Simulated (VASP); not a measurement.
# Mg2CdS3 (P4/mmm) in VASP: a series of runs

Mg2CdS3 is run at these levels: PBE; tasks: single point, relaxation of cell and atoms.

Program: VASP 6.6.1. These are calculated values, not measurements. Logs are shortened: lines on timing, memory, paths and dates and some standing lists are left out, and cuts for length are marked.

## 1. The cell of the first run

The structure is tetragonal, space group P4/mmm (No. 123). Conventional cell: a = 3.082 Å, b = 3.082 Å, c = 13.483 Å, α = 90.00°, β = 90.00°, γ = 90.00°. Within 3.7 Å of Mg (site symmetry 4mm) lie 8 S at 2.66 to 2.83 Å and 5 Mg at 3.08 to 3.61 Å. Within 4.1 Å of Cd (site symmetry 4/mmm) lie 4 Cd at 3.08 Å and 8 S at 4.05 Å. Within 3.7 Å of S (site symmetry 4/mmm) lie 8 Mg at 2.83 Å and 6 S at 3.08 to 3.32 Å. Within 3.5 Å of S (site symmetry 4mm) lie 4 Mg at 2.66 Å and 5 S at 3.08 to 3.32 Å.

The cell was generated, and may not be a known phase.

## 2. Single point, PBE

INCAR

```
PREC     = Accurate       # precision mode
ENCUT    = 600            # plane-wave cutoff, eV
EDIFF    = 1E-6           # SCF threshold, eV
ISMEAR   = 0              # smearing method
SIGMA    = 0.15           # smearing width, eV
LREAL    = F              # projectors in reciprocal space
LASPH    = T              # aspherical terms in the spheres
NELM     = 120            # most SCF steps
ALGO     = Normal         # electronic algorithm
ISIF     = 2              # what is computed and relaxed
LWAVE    = F              # write WAVECAR
LCHARG   = F              # write CHGCAR
GGA      = PE             # functional
NBANDS   = 26             # bands
GGA_COMPAT= F
```

KPOINTS

```
regular mesh
0
Gamma
  3 3 1
```

POSCAR

```
Mg2CdS3
1.0
    3.0822512568      0.0000000000      0.0000000000
    0.0000000000      3.0822512568      0.0000000000
    0.0000000000      0.0000000000     13.4826663241
Mg Cd S
2 1 3
Direct
    0.5000000000      0.5000000000      0.8663048815
    0.5000000000      0.5000000000      0.1336951185
    0.5000000000      0.5000000000      0.5000000000
    0.0000000000      0.0000000000      0.0000000000
    0.0000000000      0.0000000000      0.7534416807
    0.0000000000      0.0000000000      0.2465583193
```

Potentials or basis: VASP PAW PBE potentials, release 64 (Mg, Cd, S).

Launch:

```
cat potpaw_PBE.64/Mg/POTCAR potpaw_PBE.64/Cd/POTCAR potpaw_PBE.64/S/POTCAR > POTCAR
mpirun -np 1 vasp_std > vasp.out
```

OUTCAR:

```text
PREC = Accurate
   ENCUT = 600
   EDIFF = 1E-6
   ISMEAR = 0
   LREAL = F
   LASPH = T
   NELM = 120
   ISIF = 2
   GGA = PE

 ion  position               nearest neighbor table
   1  0.500  0.500  0.866-   5 2.66   5 2.66   5 2.66   5 2.66   4 2.83   4 2.83   4 2.83   4 2.83
                             2 3.61
   2  0.500  0.500  0.134-   6 2.66   6 2.66   6 2.66   6 2.66   4 2.83   4 2.83   4 2.83   4 2.83
                             1 3.61
   3  0.500  0.500  0.500-
   4  0.000  0.000  0.000-   1 2.83   2 2.83   1 2.83   2 2.83   1 2.83   2 2.83   1 2.83   2 2.83

   5  0.000  0.000  0.753-   1 2.66   1 2.66   1 2.66   1 2.66
   6  0.000  0.000  0.247-   2 2.66   2 2.66   2 2.66   2 2.66

  LATTYP: Found a simple tetragonal cell.
 ALAT       =     3.0822512568
 C/A-ratio  =     4.3742917760

  Lattice vectors:

 A1 = (   3.0822512568,   0.0000000000,   0.0000000000)
 A2 = (   0.0000000000,   3.0822512568,   0.0000000000)
 A3 = (   0.0000000000,   0.0000000000,  13.4826663241)

Analysis of symmetry for initial positions (statically):
=====================================================================
 Subroutine PRICEL returns:
 Original cell was already a primitive cell.

 Routine SETGRP: Setting up the symmetry group for a
 simple tetragonal supercell.

 Subroutine GETGRP returns: Found 16 space group operations
 (whereof 16 operations were pure point group operations)
 out of a pool of 16 trial point group operations.

The static configuration has the point symmetry D_4h.

Analysis of symmetry for dynamics (positions and initial velocities):
=====================================================================
 Subroutine PRICEL returns:
 Original cell was already a primitive cell.

 Routine SETGRP: Setting up the symmetry group for a
 simple tetragonal supercell.

 Subroutine GETGRP returns: Found 16 space group operations
 (whereof 16 operations were pure point group operations)
 out of a pool of 16 trial point group operations.

The dynamic configuration has the point symmetry D_4h.

 Subroutine INISYM returns: Found 16 space group operations
 (whereof 16 operations are pure point group operations),
 and found     1 'primitive' translations

----------------------------------------------------------------------------------------

                                     Primitive cell

  volume of cell :     128.0890

  direct lattice vectors                    reciprocal lattice vectors
     3.082251257  0.000000000  0.000000000     0.324438184  0.000000000  0.000000000
     0.000000000  3.082251257  0.000000000     0.000000000  0.324438184  0.000000000
     0.000000000  0.000000000 13.482666324     0.000000000  0.000000000  0.074169306

  length of vectors
     3.082251257  3.082251257 13.482666324     0.324438184  0.324438184  0.074169306

  position of ions in fractional coordinates (direct lattice)
     0.500000000  0.500000000  0.866304881
     0.500000000  0.500000000  0.133695119
     0.500000000  0.500000000  0.500000000
     0.000000000  0.000000000  0.000000000
     0.000000000  0.000000000  0.753441681
     0.000000000  0.000000000  0.246558319

  ion indices of the primitive-cell ions
   primitive index   ion index
                 1           1
                 2           2
                 3           3
                 4           4
                 5           5
                 6           6

----------------------------------------------------------------------------------------

 KPOINTS: regular mesh

Automatic generation of k-mesh.
 Grid dimensions read from file:
 generate k-points for:    3    3    1

 Generating k-lattice:

  Cartesian coordinates                     Fractional coordinates (reciprocal lattice)
     0.108146061  0.000000000  0.000000000     0.333333333  0.000000000  0.000000000
     0.000000000  0.108146061  0.000000000     0.000000000  0.333333333  0.000000000
     0.000000000  0.000000000  0.074169306     0.000000000  0.000000000  1.000000000

  Length of vectors
     0.108146061  0.108146061  0.074169306

  Shift w.r.t. Gamma in fractional coordinates (k-lattice)
     0.000000000  0.000000000  0.000000000

 Subroutine IBZKPT returns following result:
 ===========================================

 Found      3 irreducible k-points:

 Following reciprocal coordinates:
            Coordinates               Weight
  0.000000  0.000000  0.000000      1.000000
  0.333333  0.000000  0.000000      4.000000
  0.333333  0.333333  0.000000      4.000000
   k-points           NKPTS =      3   k-points in BZ     NKDIM =      3   number of bands    NBANDS=     26
   number of dos      NEDOS =    301   number of ions     NIONS =      6
   total plane-waves  NPLWV =  84672
   dimension x,y,z NGX =    28 NGY =   28 NGZ =  108
   dimension x,y,z NGXF=    56 NGYF=   56 NGZF=  216
   ions per type =               2   1   3
   NGX,Y,Z   is equivalent  to a cutoff of  15.10, 15.10, 13.32 a.u.
   NGXF,Y,Z  is equivalent  to a cutoff of  30.20, 30.20, 26.63 a.u.
 SYSTEM =  unknown system
   PREC   = accura    normal or accurate (medium, high low for compatibility)
   ISTART =      0    job   : 0-new  1-cont  2-samecut
   ICHARG =      2    charge: 1-file 2-atom 10-const
   ISPIN  =      1    spin polarized calculation?
   LNONCOLLINEAR =      F non collinear calculations
   LSORBIT =      F    spin-orbit coupling
   LASPH  =      T    aspherical Exc in radial PAW
   ENCUT  =  600.0 eV  44.10 Ry    6.64 a.u.   6.16  6.16 26.93*2*pi/ulx,y,z
   NELM   =    120;   NELMIN=  2; NELMDL= -5     # of ELM steps
   EDIFF  = 0.1E-05   stopping-criterion for ELM
   LREAL  =      F    real-space projection
   EDIFFG = 0.1E-04   stopping-criterion for IOM
   NSW    =      0    number of steps for IOM
   IBRION =     -1    ionic relax: 0-MD 1-quasi-New 2-CG
   NFREE  =      0    steps in history (QN), initial steepest desc. (CG)
   ISIF   =      2    stress and relaxation
   ISYM   =      2    0-nonsym 1-usesym 2-fastsym
   POTIM  = 0.5000    time-step for ionic-motion
   TEBEG  =    0.0;   TEEND  =   0.0 temperature during run
   PSTRESS=    0.0 pullay stress
   NELECT =      34.0000    total number of electrons
   NUPDOWN=      -1.0000    fix difference up-down
   EMIN   =  10.00;   EMAX   =-10.00  energy-range for DOS
   EFERMI =   0.00;   METHOD = LEGACY
   ISMEAR =     0;   SIGMA  =   0.15  broadening in eV -4-tet -1-fermi 0-gaus
   EFERMI_NEDOS =   21; number of points for ismear=-14 and -15
   IALGO  =     38    algorithm
   IMIX   =      4    mixing-type and parameters
     AMIX     =   0.40;   BMIX     =  1.00
     AMIX_MAG =   1.60;   BMIX_MAG =  1.00
  volume/ion in A,a.u.               =      21.35       144.06
  Fermi-wavevector in a.u.,A,eV,Ry     =   1.052117  1.988212 15.060958  1.106949
  Thomas-Fermi vector in A             =   2.187187
   LORBIT       =      0    0 simple, 1 ext, 2 COOP (PROOUT), +10 PAW based schemes
   GGA     = PE    functional components
   LHFCALC =     F    Hartree Fock is set to
   AEXX    =    0.0000 exact exchange contribution
   IVDW    =     0    specifies the selected vdW correction
   LEPSILON=     F    determine dielectric tensor
   LRPA    =     F    only Hartree local field effects (RPA)
 non-spin polarized calculation
 Gauss-broadening in eV      SIGMA  =   0.15
  energy-cutoff  :      600.00
  volume of cell :      128.09
 maximum number of plane-waves:      4297
 NGX is ok and might be reduce to    28

 number of electron      34.0000005 magnetization

 Free energy of the ion-electron system (eV)
  ---------------------------------------------------
  ext. energy  EPLUGINS =         0.00000000
  ---------------------------------------------------
  free energy    TOTEN  =       -18.73167222 eV

  energy without entropy =      -18.68368238  energy(sigma->0) =      -18.70767730

 E-fermi :   3.2336     XC(G=0):  -9.2758

 val. band max:        3.1260519105   @ k =   0.3333   0.3333   0.0000
 cond. band min:       3.4465420373   @ k =   0.3333   0.0000   0.0000
 fundamental gap:      0.3204901269
 Fermi energy:         3.2336149174

 k-point     1 :       0.0000    0.0000    0.0000
  band No.  band energies     occupation
      1     -11.1646      2.00000
      2     -10.5424      2.00000
      3     -10.2011      2.00000
      4      -4.6472      2.00000
      5      -4.3720      2.00000
      6      -3.7880      2.00000
      7      -3.7880      2.00000
      8      -3.5869      2.00000
      9      -3.1273      2.00000
     10      -1.5324      2.00000
     11       0.0063      2.00000
     12       0.6771      2.00000
     13       2.4992      2.00000
     14       2.4992      2.00000
     15       2.8995      1.99837
     16       2.8995      1.99837
     17       3.0526      1.91203
     18       3.0526      1.91203
     19       5.6402      0.00000
     20       5.9552      0.00000
     21       8.3405      0.00000
     22       8.5168      0.00000
     23       8.5814      0.00000
     24       9.2752      0.00000
     25       9.3030      0.00000
     26      10.6262      0.00000

 k-point     2 :       0.3333    0.0000    0.0000
  band No.  band energies     occupation
      1     -10.1814      2.00000
      2      -9.6447      2.00000
      3      -9.3517      2.00000
      4      -4.4537      2.00000
      5      -4.1256      2.00000
      6      -3.8833      2.00000
      7      -3.8199      2.00000
      8      -3.7598      2.00000
      9      -2.3246      2.00000
     10      -2.0569      2.00000
     11      -1.3200      2.00000
     12      -1.0381      2.00000
     13      -0.1750      2.00000
     14       1.4974      2.00000
     15       1.5186      2.00000
     16       3.0945      1.81035
     17       3.4465      0.04470
     18       3.6186      0.00028
     19       5.1861      0.00000
     20       6.7433      0.00000
     21       7.1793      0.00000
     22       7.7457      0.00000
     23       8.6068      0.00000
     24      10.0168      0.00000
     25      10.2775      0.00000
     26      11.1026      0.00000

 k-point     3 :       0.3333    0.3333    0.0000
  band No.  band energies     occupation
      1      -9.2721      2.00000
      2      -8.7971      2.00000
      3      -8.5256      2.00000
      4      -4.1972      2.00000
      5      -4.0802      2.00000
      6      -4.0535      2.00000
      7      -3.8823      2.00000
      8      -3.7023      2.00000
      9      -1.4397      2.00000
     10      -1.0904      2.00000
     11      -1.0811      2.00000
     12      -0.4432      2.00000
     13      -0.4115      2.00000
     14      -0.2667      2.00000
     15      -0.1117      2.00000
     16       0.8906      2.00000
     17       2.2538      2.00000
     18       3.1261      1.68947
     19       6.1123      0.00000
     20       6.3811      0.00000
     21       6.7273      0.00000
     22       7.8733      0.00000
     23       8.1460      0.00000
     24       8.2444      0.00000
     25       8.3916      0.00000
     26       9.0014      0.00000

------------------------ aborting loop because EDIFF is reached ----------------------------------------

  FORCE on cell =-STRESS in cart. coord.  units (eV):
  Direction    XX          YY          ZZ          XY          YZ          ZX
  --------------------------------------------------------------------------------------
  -------------------------------------------------------------------------------------
  Total        0.1161403      0.1161403      0.2686260      0.0000000      0.0000000      0.0000000
  in kB        1.4527186      1.4527186      3.3600582      0.0000000      0.0000000      0.0000000
  external PRESSURE =       2.0884985 kB  Pullay stress =       0.0000000 kB

 VOLUME and BASIS-vectors are now :
 -----------------------------------------------------------------------------
  energy-cutoff  :      600.00
  volume of cell :      128.09
      direct lattice vectors                 reciprocal lattice vectors
     3.082251257  0.000000000  0.000000000     0.324438184  0.000000000  0.000000000
     0.000000000  3.082251257  0.000000000     0.000000000  0.324438184  0.000000000
     0.000000000  0.000000000 13.482666324     0.000000000  0.000000000  0.074169306

 POSITION                                       TOTAL-FORCE (eV/Angst)
 -----------------------------------------------------------------------------------
      1.54113      1.54113     11.68010        -0.000000     -0.000000     -0.017224
      1.54113      1.54113      1.80257         0.000000     -0.000000      0.017224
      1.54113      1.54113      6.74133         0.000000     -0.000000      0.000000
      0.00000      0.00000      0.00000         0.000000     -0.000000      0.000000
      0.00000      0.00000     10.15840        -0.000000      0.000000      0.035825
      0.00000      0.00000      3.32426        -0.000000      0.000000     -0.035825
 -----------------------------------------------------------------------------------
    total drift:                                0.000000      0.000000      0.000000

  FREE ENERGIE OF THE ION-ELECTRON SYSTEM (eV)
  ---------------------------------------------------
  free  energy   TOTEN  =       -18.7316722176 eV

  energy  without entropy=      -18.6836823810  energy(sigma->0) =      -18.70767730
```

It took 18 s on 1 thread of Intel Xeon 8481C, shared host; peak memory 0.27 GiB.

What came out:

* Free energy: -18.7317 eV
* Pressure: 0.2 GPa
* Largest force: 0.036 eV/Å
* Band gap on the k mesh: zero (bands 17 and 18 overlap by 0.39 eV)

Forces in eV/Å, atoms in the order of the input:
```
Mg   0.000  0.000 -0.017
Mg   0.000  0.000  0.017
Cd   0.000  0.000  0.000
S    0.000  0.000  0.000
S    0.000  0.000  0.036
S    0.000  0.000 -0.036
```

Levels at points of the mesh, in eV from the Fermi level:
| k point | band 14 | band 15 | band 16 | band 17 | band 18 | band 19 | band 20 | band 21 | band 22 | band 23 |
| --- | --- | --- | --- | --- | --- | --- | --- | --- | --- | --- |
| (0.00, 0.00, 0.00) | -0.73 | -0.33 | -0.33 | -0.18 | -0.18 | 2.41 | 2.72 | 5.11 | 5.28 | 5.35 |

Caveat: the k points lie up to 0.68 Å⁻¹ apart; semilocal functionals underestimate gaps, and a narrow one can read as zero.

## 3. Single point, PBE

This run uses another cell than the first one, of 24.22 Å³/atom.

INCAR

```
SYSTEM = Mg2CdS3
PREC = Accurate
ENCUT = 600
EDIFF = 1E-6
ISMEAR = 0
SIGMA = 0.15
LREAL = .False.
LASPH = .True.
NELM = 120
ALGO = Normal
ISIF = 2
LWAVE = .False.
LCHARG = .False.
GGA = PE
NBANDS = 26
GGA_COMPAT = .False.
```

KPOINTS

```
Automatic mesh
0
Gamma
  3 3 2
  0 0 0
```

POSCAR

```
Mg2CdS3
1.0
    5.3724057662      0.0000000000      0.0000000000
    0.0000000000      5.3724057662      0.0000000000
    0.0000000000      0.0000000000      5.0356608374
Mg Cd S
2 1 3
Direct
    0.0000000000      0.5000000000      0.5000000000
    0.5000000000      0.0000000000      0.5000000000
    0.0000000000      0.0000000000      0.5000000000
    0.5000000000      0.5000000000      0.0000000000
    0.0000000000      0.0000000000      0.0000000000
    0.5000000000      0.5000000000      0.5000000000
```

Potentials or basis: VASP PAW PBE potentials, release 64 (Mg, Cd, S).

Launch:

```
cat potpaw_PBE.64/Mg/POTCAR potpaw_PBE.64/Cd/POTCAR potpaw_PBE.64/S/POTCAR > POTCAR
mpirun -np 1 vasp_std > vasp.out
```

Run time: 53 s. Hardware: 1 thread of Intel Xeon (Emerald Rapids), shared host; peak memory 0.29 GiB.

Results (log left out):

```yaml
Free_energy: -15.2078 eV
Pressure: 0.5 GPa
Band_gap_on_the_k_mesh: zero (bands 17 and 18 overlap by 0.21 eV)
```

Stress tensor (GPa, compression positive):
```
0.52 0.00 0.00
0.00 0.52 0.00
0.00 0.00 0.45
```

Levels at points of the mesh, in eV from the Fermi level:
```
           k point  band 13  band 14  band 15  band 16  band 17  band 18  band 19  band 20  band 21  band 22
(0.00, 0.00, 0.00)    -3.39    -1.76    -1.76     0.08     0.08     0.61     2.60     2.60     3.16     4.80
(0.00, 0.00, 0.50)    -1.90    -0.82    -0.32    -0.32    -0.16     1.06     1.22     1.31     1.31     2.58
```

Caveat: the k points lie up to 0.62 Å⁻¹ apart; semilocal functionals underestimate gaps, and a narrow one can read as zero.

(Continued in part 2 of 2.)

The gap in the log of VASP goes by the Fermi energy; the results here count the filled bands.